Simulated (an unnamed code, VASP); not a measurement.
Sr2TeSe: VASP beside the unnamed code

```
Se Te Sr
1.0
     2.29154    1.32302    7.51211
    -2.29154    1.32302    7.51211
     0.00000   -2.64604    7.51211
Se Te Sr
1 1 2
Direct
  0.00000 0.00000 0.00000
  0.50000 0.50000 0.50000
  0.25504 0.25504 0.25504
  0.74496 0.74496 0.74496
```

Alike in both runs: task single point; functional PBE; k mesh 6 × 6 × 6; occupations fermi-dirac, width 0.02 eV; no spin polarisation.

|  | VASP | unnamed code |
| --- | --- | --- |
| version | VASP 6.6.1 | unnamed code |
| potentials or method | VASP PAW PBE potentials, release 64 (Se, Te, Sr_sv) | plane waves, PAW |
| plane-wave cutoff (eV) | 520 | 420 |
| valence electrons in the cell | 32 | 52 |

|  | VASP | unnamed code | unnamed code less VASP |
| --- | --- | --- | --- |
| gap on the k mesh at the Fermi level (eV) | 1.78 | 1.81 | +0.023 |
| pressure (GPa) | 0.4 | 0.3 | -0.12 |

With one functional, cell and mesh, what is left measures potentials, basis and numerics. VASP's potentials hold 32 valence electrons a cell and the unnamed code's 52, so a difference there can come from the potentials and not from the codes.

Spin-orbit coupling is off throughout.
